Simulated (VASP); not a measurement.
A run of VASP 6.6.1:

File INCAR:

```
SYSTEM = Ta3N
  PREC = Accurate
  ENCUT = 520
  EDIFF = 1E-7
  ISMEAR = 0
  SIGMA = 0.1
  LREAL = .FALSE.
  LASPH = .TRUE.
  NELM = 60
  ALGO = Normal
  ISIF = 2
  LWAVE = .FALSE.
  LCHARG = .TRUE.
  LDIPOL = .TRUE.
  IDIPOL = 3
  DIPOL = 0.5 0.5 0.353
  GGA = PE
  LELF = .TRUE.
  LVHAR = .TRUE.
  LVACPOTAV = .TRUE.
  NBANDS = 27
```

The input KPOINTS:

```
Automatic mesh
0
G
  10 10 1
  0 0 0
```

The input POSCAR:

```
Ta3N
1.0
    2.8743098524      0.0000000000      0.0000000000
   -0.9581032841      2.7099253172      0.0000000000
    0.0000000000      0.0000000000     20.0266897040
Ta N
3 1
Direct
    0.5000000000      0.5000000000      0.1997334587
    0.0000000000      0.0000000000      0.3127671377
    0.5000000000      0.5000000000      0.4257663064
    0.8333333333      1.1666666667      0.4741383168
```

Potentials or basis: VASP PAW PBE potentials, release 64 (Ta_pv, N).

The run is started by

```console
$ cat potpaw_PBE.64/Ta_pv/POTCAR potpaw_PBE.64/N/POTCAR > POTCAR
$ mpirun -np 1 vasp_std > vasp.out
```

Hardware: 1 thread of Intel(R) Xeon(R) 6975P-C (Granite Rapids), on a shared host.

Q: Estimate the wall time of this run.

A: Wall time 4.6 min on 1 thread of Intel(R) Xeon(R) 6975P-C (Granite Rapids), with other jobs on the host, peak memory 0.34 GiB. Counts: scf iterations 29, k points 31.
